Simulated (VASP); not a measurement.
# NiO (P4_2/mmc) in VASP: further runs

Runs on NiO. Level: PBE. Tasks: single point.

Program: VASP 6.6.1. These are calculated values, not measurements. Logs are shortened: lines on timing, memory, paths and dates and some standing lists are left out, and cuts for length are marked.

## Step 1: The cell of the first run

Symmetry: P4_2/mmc, No. 131, tetragonal system. The conventional cell has a = 2.829 Å, b = 2.829 Å, c = 5.016 Å, α = 90.00°, β = 90.00°, γ = 90.00°. Within 2.5 Å of Ni (site symmetry mmm) lie 4 O at 1.89 Å. O (site symmetry -4m2) has 4 Ni at 1.89 Å and 2 O at 2.51 Å within 2.6 Å.

## Step 2: Single point, PBE

Contents of INCAR:

```
PREC = Accurate
ENCUT = 700
EDIFF = 1E-6
ISMEAR = 0
SIGMA = 0.1
LREAL = F
LASPH = T
NELM = 120
ALGO = Normal
ISIF = 2
LWAVE = F
LCHARG = F
GGA = PE
NBANDS = 32
GGA_COMPAT = F
```

Contents of KPOINTS:

```
Automatic mesh
0
Gamma
  6 6 4
```

Contents of POSCAR:

```
NiO
1.0
    2.8288312977      0.0000000000      0.0000000000
    0.0000000000      2.8288312977      0.0000000000
    0.0000000000      0.0000000000      5.0163635950
Ni O
2 2
Direct
    0.0000000000      0.5000000000      0.5000000000
    0.5000000000      0.0000000000      0.0000000000
    0.0000000000      0.0000000000      0.2500000000
    0.0000000000      0.0000000000      0.7500000000
```

Potentials or basis: VASP PAW PBE potentials, release 64 (Ni_sv_GW, O).

Run with:

```console
$ cat potpaw_PBE.64/Ni_sv_GW/POTCAR potpaw_PBE.64/O/POTCAR > POTCAR
$ mpirun -np 1 vasp_std > vasp.out
```

OUTCAR:

```text
PREC = Accurate
   ENCUT = 700
   EDIFF = 1E-6
   ISMEAR = 0
   LREAL = F
   LASPH = T
   NELM = 120
   ISIF = 2
   GGA = PE

 ion  position               nearest neighbor table
   1  0.000  0.500  0.500-   3 1.89   4 1.89   3 1.89   4 1.89
   2  0.500  0.000  0.000-   3 1.89   4 1.89   3 1.89   4 1.89
   3  0.000  0.000  0.250-   1 1.89   2 1.89   1 1.89   2 1.89
   4  0.000  0.000  0.750-   1 1.89   2 1.89   1 1.89   2 1.89

  LATTYP: Found a simple tetragonal cell.
 ALAT       =     2.8288312977
 C/A-ratio  =     1.7732989589

  Lattice vectors:

 A1 = (   2.8288312977,   0.0000000000,   0.0000000000)
 A2 = (   0.0000000000,   2.8288312977,   0.0000000000)
 A3 = (   0.0000000000,   0.0000000000,   5.0163635950)

Analysis of symmetry for initial positions (statically):
=====================================================================
 Subroutine PRICEL returns:
 Original cell was already a primitive cell.

 Routine SETGRP: Setting up the symmetry group for a
 simple tetragonal supercell.

 Subroutine GETGRP returns: Found 16 space group operations
 (whereof  8 operations were pure point group operations)
 out of a pool of 16 trial point group operations.

The static configuration has the point symmetry D_2h.
 The point group associated with its full space group is D_4h.

Analysis of symmetry for dynamics (positions and initial velocities):
=====================================================================
 Subroutine PRICEL returns:
 Original cell was already a primitive cell.

 Routine SETGRP: Setting up the symmetry group for a
 simple tetragonal supercell.

 Subroutine GETGRP returns: Found 16 space group operations
 (whereof  8 operations were pure point group operations)
 out of a pool of 16 trial point group operations.

The dynamic configuration has the point symmetry D_2h.
 The point group associated with its full space group is D_4h.

 Subroutine INISYM returns: Found 16 space group operations
 (whereof  8 operations are pure point group operations),
 and found     1 'primitive' translations

----------------------------------------------------------------------------------------

                                     Primitive cell
[... 89 lines left out ...]
   ISPIN  =      1    spin polarized calculation?
   LNONCOLLINEAR =      F non collinear calculations
   LSORBIT =      F    spin-orbit coupling
   LASPH  =      T    aspherical Exc in radial PAW
   ENCUT  =  700.0 eV  51.45 Ry    7.17 a.u.   6.10  6.10 10.82*2*pi/ulx,y,z
   NELM   =    120;   NELMIN=  2; NELMDL= -5     # of ELM steps
   EDIFF  = 0.1E-05   stopping-criterion for ELM
   LREAL  =      F    real-space projection
   EDIFFG = 0.1E-04   stopping-criterion for IOM
   NSW    =      0    number of steps for IOM
   IBRION =     -1    ionic relax: 0-MD 1-quasi-New 2-CG
   NFREE  =      0    steps in history (QN), initial steepest desc. (CG)
   ISIF   =      2    stress and relaxation
   ISYM   =      2    0-nonsym 1-usesym 2-fastsym
   POTIM  = 0.5000    time-step for ionic-motion
   TEBEG  =    0.0;   TEEND  =   0.0 temperature during run
   PSTRESS=    0.0 pullay stress
   NELECT =      48.0000    total number of electrons
   NUPDOWN=      -1.0000    fix difference up-down
   EMIN   =  10.00;   EMAX   =-10.00  energy-range for DOS
   EFERMI =   0.00;   METHOD = LEGACY
   ISMEAR =     0;   SIGMA  =   0.10  broadening in eV -4-tet -1-fermi 0-gaus
   EFERMI_NEDOS =   21; number of points for ismear=-14 and -15
   IALGO  =     38    algorithm
   IMIX   =      4    mixing-type and parameters
     AMIX     =   0.40;   BMIX     =  1.00
     AMIX_MAG =   1.60;   BMIX_MAG =  1.00
  volume/ion in A,a.u.               =      10.04        67.72
  Fermi-wavevector in a.u.,A,eV,Ry     =   1.737618  3.283621 41.080274  3.019315
  Thomas-Fermi vector in A             =   2.810807
   LORBIT       =      0    0 simple, 1 ext, 2 COOP (PROOUT), +10 PAW based schemes
   GGA     = PE    functional components
   LHFCALC =     F    Hartree Fock is set to
   AEXX    =    0.0000 exact exchange contribution
   IVDW    =     0    specifies the selected vdW correction
   LEPSILON=     F    determine dielectric tensor
   LRPA    =     F    only Hartree local field effects (RPA)
 non-spin polarized calculation
 Gauss-broadening in eV      SIGMA  =   0.10
  energy-cutoff  :      700.00
  volume of cell :       40.14
 maximum number of plane-waves:      1728
   NGX = 13   NGY = 13   NGZ = 21

 number of electron      47.9999974 magnetization

 Free energy of the ion-electron system (eV)
  ---------------------------------------------------
  ext. energy  EPLUGINS =         0.00000000
  ---------------------------------------------------
  free energy    TOTEN  =       -26.21974068 eV

  energy without entropy =      -26.21060645  energy(sigma->0) =      -26.21517356

 E-fermi :   5.8302     XC(G=0): -12.2600

 val. band max:        5.7791422292   @ k =   0.5000   0.5000   0.5000
 cond. band min:       5.9011587414   @ k =   0.5000   0.5000   0.2500
 fundamental gap:      0.1220165123
 Fermi energy:         5.8302406828

 k-point     1 :       0.0000    0.0000    0.0000
  band No.  band energies     occupation
      1     -97.6748      2.00000
      2     -97.6745      2.00000
      3     -58.3984      2.00000
      4     -58.3984      2.00000
      5     -58.3722      2.00000
      6     -58.3556      2.00000
[... 829 lines left out ...]
     31      18.7552      0.00000
     32      21.6860      0.00000

 [... further k-points ...]

------------------------ aborting loop because EDIFF is reached ----------------------------------------

  FORCE on cell =-STRESS in cart. coord.  units (eV):
  Direction    XX          YY          ZZ          XY          YZ          ZX
  --------------------------------------------------------------------------------------
  -------------------------------------------------------------------------------------
  Total       -0.1945644     -0.1945644     -0.1667343     -0.0000000      0.0000000      0.0000000
  in kB       -7.7655269     -7.7655269     -6.6547585     -0.0000000      0.0000000      0.0000000
  external PRESSURE =      -7.3952708 kB  Pullay stress =       0.0000000 kB

 VOLUME and BASIS-vectors are now :
 -----------------------------------------------------------------------------
  energy-cutoff  :      700.00
  volume of cell :       40.14
      direct lattice vectors                 reciprocal lattice vectors
     2.828831298  0.000000000  0.000000000     0.353502876  0.000000000  0.000000000
     0.000000000  2.828831298  0.000000000     0.000000000  0.353502876  0.000000000
     0.000000000  0.000000000  5.016363595     0.000000000  0.000000000  0.199347591

 POSITION                                       TOTAL-FORCE (eV/Angst)
 -----------------------------------------------------------------------------------
      0.00000      1.41442      2.50818         0.000000      0.000000      0.000000
      1.41442      0.00000      0.00000         0.000000      0.000000      0.000000
      0.00000      0.00000      1.25409         0.000000     -0.000000     -0.000000
      0.00000      0.00000      3.76227        -0.000000      0.000000      0.000000
 -----------------------------------------------------------------------------------
    total drift:                                0.000000      0.000000     -0.000000

  FREE ENERGIE OF THE ION-ELECTRON SYSTEM (eV)
  ---------------------------------------------------
  free  energy   TOTEN  =       -26.2197406828 eV

  energy  without entropy=      -26.2106064468  energy(sigma->0) =      -26.21517356
```

OSZICAR:

```text
N       E                     dE             d eps       ncg     rms          rms(c)
DAV:   1     0.832678485821E+03    0.83268E+03   -0.32430E+04  3112   0.617E+03
DAV:   2     0.404742975654E+02   -0.79220E+03   -0.76018E+03  3632   0.153E+03
DAV:   3    -0.361445078057E+02   -0.76619E+02   -0.74903E+02  3832   0.504E+02
DAV:   4    -0.388579331701E+02   -0.27134E+01   -0.27114E+01  3112   0.667E+01
DAV:   5    -0.389156301415E+02   -0.57697E-01   -0.57635E-01  2944   0.983E+00    0.290E+01
DAV:   6    -0.407445805508E+02   -0.18290E+01   -0.11524E+02  3280   0.630E+02    0.345E+01
DAV:   7    -0.262539296603E+02    0.14491E+02   -0.56599E+01  3032   0.541E+02    0.606E+00
DAV:   8    -0.263025822961E+02   -0.48653E-01   -0.38391E+00  3520   0.286E+01    0.309E+00
DAV:   9    -0.262306006582E+02    0.71982E-01   -0.23656E-01  3736   0.270E+01    0.126E+00
DAV:  10    -0.262228412686E+02    0.77594E-02   -0.20323E-02  3472   0.331E+00    0.839E-01
DAV:  11    -0.262199919807E+02    0.28493E-02   -0.18969E-02  3360   0.343E+00    0.135E-01
DAV:  12    -0.262197702133E+02    0.22177E-03   -0.94220E-04  3384   0.669E-01    0.608E-02
DAV:  13    -0.262197435739E+02    0.26639E-04   -0.35793E-04  3112   0.289E-01    0.295E-02
DAV:  14    -0.262197414456E+02    0.21283E-05   -0.13216E-05  2712   0.960E-02    0.136E-02
DAV:  15    -0.262197401328E+02    0.13128E-05   -0.12389E-06  1544   0.119E-01    0.377E-03
DAV:  16    -0.262197406828E+02   -0.54991E-06   -0.47919E-06  1968   0.320E-02
   1 F= -.26219741E+02 E0= -.26215174E+02  d E =-.913424E-02
```

stdout:

```text
POSCAR found type information on POSCAR NiO
 POSCAR found :  2 types and       4 ions
 scaLAPACK will be used
 LDA part: xc-table for (Slater+PW92), standard interpolation
 POSCAR, INCAR and KPOINTS ok, starting setup
 FFT: planning ... GRIDC
 FFT: planning ... GRID_SOFT
 FFT: planning ... GRID
 WAVECAR not read
 entering main loop
```

It took 42 s on 1 thread of AMD EPYC 9R45 (Zen 5), shared host; peak memory 0.18 GiB.

Results:

- Free energy: -26.2197 eV
- Pressure: -0.7 GPa
- Band gap on the k mesh: zero (bands 24 and 25 overlap by 0.27 eV)

Stress tensor (GPa, compression positive):
```
-0.78  0.00  0.00
 0.00 -0.78  0.00
 0.00  0.00 -0.67
```

Levels at points of the mesh, in eV from the Fermi level:
| k point | band 22 | band 23 | band 24 | band 25 | band 26 | band 27 |
| --- | --- | --- | --- | --- | --- | --- |
| (0.00, 0.00, 0.00) | -1.24 | -1.11 | -1.10 | 1.51 | 1.51 | 2.64 |
| (0.50, 0.00, 0.00) | -0.92 | -0.65 | -0.19 | 0.99 | 1.16 | 4.13 |
| (0.50, 0.50, 0.00) | -1.29 | -0.51 | 0.16 | 0.16 | 1.93 | 2.34 |
| (0.00, 0.00, 0.50) | -1.17 | -0.59 | -0.59 | 0.82 | 0.82 | 4.48 |
| (0.50, 0.00, 0.50) | -1.20 | -1.00 | -0.42 | 0.92 | 1.55 | 4.60 |
| (0.50, 0.50, 0.50) | -1.09 | -0.05 | -0.05 | 0.45 | 0.45 | 4.56 |

Caveat: the k points lie up to 0.37 Å⁻¹ apart; the run has no spin polarisation; semilocal functionals often make such compounds metallic where correlation or magnetic order opens a gap, which also shifts bond lengths.

## Step 3: Single point, PBE

Contents of INCAR:

```
SYSTEM = NiO
PREC = Accurate ; ENCUT = 700
EDIFF = 1E-6 ; ISMEAR = 0
SIGMA = 0.1 ; LREAL = .False.
LASPH = .True. ; NELM = 120
ALGO = Normal ; ISIF = 2
LWAVE = .False. ; LCHARG = .False.
GGA = PE ; NBANDS = 32
GGA_COMPAT = .False.
```

Contents of KPOINTS:

```
Automatic mesh
0
Gamma
  16 16 10
  0 0 0
```

Contents of POSCAR:

```
NiO
1.0
    2.8302264113      0.0000000000      0.0000000000
    0.0000000000      2.8302264113      0.0000000000
    0.0000000000      0.0000000000      5.0097353332
Ni O
2 2
Direct
    0.0000000000      0.5000000000      0.5000000000
    0.5000000000      0.0000000000      0.0000000000
    0.0000000000      0.0000000000      0.2500000000
    0.0000000000      0.0000000000      0.7500000000
```

Potentials or basis: VASP PAW PBE potentials, release 64 (Ni_sv_GW, O).

Run with:

```console
$ cat potpaw_PBE.64/Ni_sv_GW/POTCAR potpaw_PBE.64/O/POTCAR > POTCAR
$ mpirun -np 1 vasp_std > vasp.out
```

OUTCAR:

```text
SYSTEM = NiO
   PREC = Accurate
   ENCUT = 700
   EDIFF = 1E-6
   ISMEAR = 0
   LREAL = .False.
   LASPH = .True.
   NELM = 120
   ISIF = 2
   GGA = PE

 ion  position               nearest neighbor table
   1  0.000  0.500  0.500-   3 1.89   4 1.89   3 1.89   4 1.89
   2  0.500  0.000  0.000-   3 1.89   4 1.89   3 1.89   4 1.89
   3  0.000  0.000  0.250-   1 1.89   2 1.89   1 1.89   2 1.89
   4  0.000  0.000  0.750-   1 1.89   2 1.89   1 1.89   2 1.89

  LATTYP: Found a simple tetragonal cell.
 ALAT       =     2.8302264113
 C/A-ratio  =     1.7700828857

  Lattice vectors:

 A1 = (   2.8302264113,   0.0000000000,   0.0000000000)
 A2 = (   0.0000000000,   2.8302264113,   0.0000000000)
 A3 = (   0.0000000000,   0.0000000000,   5.0097353332)

Analysis of symmetry for initial positions (statically):
=====================================================================
 Subroutine PRICEL returns:
 Original cell was already a primitive cell.

 Routine SETGRP: Setting up the symmetry group for a
 simple tetragonal supercell.
[... 169 lines left out ...]
  free energy    TOTEN  =       -26.21149948 eV

  energy without entropy =      -26.20271361  energy(sigma->0) =      -26.20710655

 E-fermi :   5.8046     XC(G=0): -12.2613

 val. band max:        5.8006724614   @ k =   0.5000   0.1875   0.0000
 cond. band min:       5.8051372990   @ k =   0.5000   0.2500   0.0000
 fundamental gap:      0.0044648376
 Fermi energy:         5.8046143455

 k-point     1 :       0.0000    0.0000    0.0000
  band No.  band energies     occupation
      1     -97.6662      2.00000
      2     -97.6657      2.00000
      3     -58.4027      2.00000
      4     -58.4027      2.00000
      5     -58.3671      2.00000
      6     -58.3504      2.00000
[... 829 lines left out ...]
     31      19.2463      0.00000
     32      19.6274      0.00000

 [... further k-points ...]

------------------------ aborting loop because EDIFF is reached ----------------------------------------

  FORCE on cell =-STRESS in cart. coord.  units (eV):
  Direction    XX          YY          ZZ          XY          YZ          ZX
  --------------------------------------------------------------------------------------
  -------------------------------------------------------------------------------------
  Total       -0.1770756     -0.1770756     -0.1519931     -0.0000000      0.0000000      0.0000000
  in kB       -7.0698820     -7.0698820     -6.0684454     -0.0000000      0.0000000      0.0000000
  external PRESSURE =      -6.7360698 kB  Pullay stress =       0.0000000 kB

 VOLUME and BASIS-vectors are now :
 -----------------------------------------------------------------------------
  energy-cutoff  :      700.00
  volume of cell :       40.13
      direct lattice vectors                 reciprocal lattice vectors
     2.830226411  0.000000000  0.000000000     0.353328623  0.000000000  0.000000000
     0.000000000  2.830226411  0.000000000     0.000000000  0.353328623  0.000000000
     0.000000000  0.000000000  5.009735333     0.000000000  0.000000000  0.199611343

 POSITION                                       TOTAL-FORCE (eV/Angst)
 -----------------------------------------------------------------------------------
      0.00000      1.41511      2.50487         0.000000      0.000000      0.000000
      1.41511      0.00000      0.00000         0.000000      0.000000      0.000000
      0.00000      0.00000      1.25243         0.000000     -0.000000      0.000000
      0.00000      0.00000      3.75730         0.000000      0.000000      0.000000
 -----------------------------------------------------------------------------------
    total drift:                                0.000000      0.000000     -0.000000

  FREE ENERGIE OF THE ION-ELECTRON SYSTEM (eV)
  ---------------------------------------------------
  free  energy   TOTEN  =       -26.2114994791 eV

  energy  without entropy=      -26.2027136117  energy(sigma->0) =      -26.20710655
```

OSZICAR:

```text
N       E                     dE             d eps       ncg     rms          rms(c)
DAV:   1     0.821180343354E+03    0.82118E+03   -0.32505E+04 28248   0.623E+03
DAV:   2     0.377308686963E+02   -0.78345E+03   -0.75093E+03 32944   0.153E+03
DAV:   3    -0.362981295079E+02   -0.74029E+02   -0.72584E+02 34416   0.496E+02
DAV:   4    -0.388644868969E+02   -0.25664E+01   -0.25640E+01 27808   0.659E+01
DAV:   5    -0.389392291253E+02   -0.74742E-01   -0.74687E-01 26440   0.109E+01    0.293E+01
DAV:   6    -0.410969694283E+02   -0.21577E+01   -0.11605E+02 29512   0.638E+02    0.348E+01
DAV:   7    -0.262375686415E+02    0.14859E+02   -0.56585E+01 27424   0.547E+02    0.607E+00
DAV:   8    -0.263002282924E+02   -0.62660E-01   -0.38747E+00 31488   0.275E+01    0.319E+00
DAV:   9    -0.262223473478E+02    0.77881E-01   -0.23753E-01 33376   0.279E+01    0.129E+00
DAV:  10    -0.262152438067E+02    0.71035E-02   -0.21887E-02 29880   0.315E+00    0.895E-01
DAV:  11    -0.262118163030E+02    0.34275E-02   -0.21701E-02 30544   0.369E+00    0.150E-01
DAV:  12    -0.262115261437E+02    0.29016E-03   -0.12105E-03 29904   0.773E-01    0.617E-02
DAV:  13    -0.262115028510E+02    0.23293E-04   -0.39155E-04 28800   0.307E-01    0.316E-02
DAV:  14    -0.262115000164E+02    0.28346E-05   -0.14756E-05 24024   0.102E-01    0.132E-02
DAV:  15    -0.262114989512E+02    0.10651E-05   -0.26702E-06 16184   0.123E-01    0.365E-03
DAV:  16    -0.262114994791E+02   -0.52787E-06   -0.43753E-06 17312   0.317E-02
   1 F= -.26211499E+02 E0= -.26207107E+02  d E =-.878587E-02
```

stdout:

```text
POSCAR found type information on POSCAR NiO
 POSCAR found :  2 types and       4 ions
 scaLAPACK will be used
 LDA part: xc-table for (Slater+PW92), standard interpolation
 POSCAR, INCAR and KPOINTS ok, starting setup
 FFT: planning ... GRIDC
 FFT: planning ... GRID_SOFT
 FFT: planning ... GRID
 WAVECAR not read
 entering main loop
```

Run time: 9.2 min. Hardware: 1 thread of Intel Xeon Platinum 8259CL at 2.50GHz (Skylake/Cascade Lake), shared host; peak memory 0.59 GiB.

What came out:

- Free energy: -26.2115 eV
- Pressure: -0.7 GPa
- Band gap on the k mesh: zero (bands 24 and 25 overlap by 0.32 eV)

Levels at points of the mesh, in eV from the Fermi level:
| k point | band 21 | band 22 | band 23 | band 24 | band 25 | band 26 | band 27 | band 28 |
| --- | --- | --- | --- | --- | --- | --- | --- | --- |
| (0.00, 0.00, 0.00) | -1.29 | -1.20 | -1.07 | -1.07 | 1.54 | 1.54 | 2.68 | 6.53 |
| (0.50, 0.00, 0.00) | -1.27 | -0.88 | -0.62 | -0.15 | 1.01 | 1.19 | 4.18 | 6.93 |
| (0.50, 0.50, 0.00) | -1.44 | -1.24 | -0.49 | 0.20 | 0.20 | 1.95 | 2.37 | 8.08 |
| (0.00, 0.00, 0.50) | -1.14 | -1.14 | -0.55 | -0.55 | 0.85 | 0.85 | 4.51 | 4.51 |
| (0.50, 0.00, 0.50) | -1.48 | -1.16 | -0.96 | -0.38 | 0.95 | 1.58 | 4.64 | 7.07 |
| (0.50, 0.50, 0.50) | -1.05 | -1.05 | -0.01 | -0.01 | 0.48 | 0.48 | 4.59 | 4.59 |

Caveat: the run has no spin polarisation; semilocal functionals often make such compounds metallic where correlation or magnetic order opens a gap, which also shifts bond lengths. Spin polarisation is off, so any magnetic state and its effect on volume and gap are missing.

The gap in the log of VASP goes by the Fermi energy; the results here count the filled bands.